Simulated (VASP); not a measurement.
BaO: electric field gradients with LDA

The system is BaO.

```xyz
2
Lattice="0.0000 2.7500 2.8050 2.7500 0.0000 2.8050 2.7500 2.7500 0.0000" Properties=species:S:1:pos:R:3 pbc="T T T"
Ba    0.0000    0.0000    0.0000
O     2.7500    2.7500    2.8050
```

This cell differs from its parent crystal: zz strain of +2 %.

```yaml
Program: VASP 6.6.1
Task: electric field gradients
Functional: LDA
Potentials_or_basis: VASP PAW LDA potentials, release 64 (Ba_sv, O)
Cutoff: 520 eV
k_mesh: 8 × 8 × 8
Occupations: fermi-dirac, width 0.02 eV
Spin: no spin polarisation
Dipole_correction: no
Further_INCAR_settings: ALGO = Normal; EDIFF = 1e-08; NBANDS = 15
```

```yaml
Pressure: -2.3 GPa
Band_gap_on_the_k_mesh: 1.76 eV, direct
```

Stress tensor (GPa, compression positive):
```
-1.76  0.00  0.00
 0.00 -1.76  0.00
 0.00  0.00 -3.52
```

Levels at points of the mesh, in eV from the valence-band top:
| k point | band 4 | band 5 | band 6 | band 7 | band 8 | band 9 | band 10 | band 11 | band 12 | band 13 |
| --- | --- | --- | --- | --- | --- | --- | --- | --- | --- | --- |
| (0.00, 0.00, 0.00) | -10.30 | -10.30 | -0.47 | -0.38 | -0.38 | 3.28 | 4.46 | 4.61 | 4.61 | 6.75 |
| (0.50, 0.00, 0.00) | -10.41 | -10.39 | -2.13 | -1.57 | -1.57 | 4.78 | 7.07 | 7.12 | 7.92 | 10.43 |
| (0.50, 0.50, 0.00) | -10.87 | -10.87 | -0.19 | -0.19 | -0.13 | 1.82 | 5.90 | 8.90 | 9.10 | 9.77 |
| (0.50, 0.00, 0.50) | -10.95 | -10.90 | -0.29 | -0.16 | 0.00 | 1.76 | 5.90 | 8.88 | 9.13 | 9.63 |

Electric field gradients, principal values (V/Å²):
| atom | least | middle | greatest (by size) |
| --- | --- | --- | --- |
| 1 Ba | -16.013 | -16.014 | 32.027 |
| 2 O | -3.890 | -3.891 | 7.781 |

Run time: 22 s on 1 thread of Intel(R) Xeon(R) Platinum 8559C (Emerald Rapids), on a shared host, peak memory 0.17 GiB.

Caveat: the cell differs from its parent crystal (zz strain of +2 %); without QUAD_EFG the Cq values of the log hold for a quadrupole moment of 1 mb, not for the nuclei; spin-orbit coupling is left out, which moves the levels of the heavy elements. A k mesh can miss the band edges.
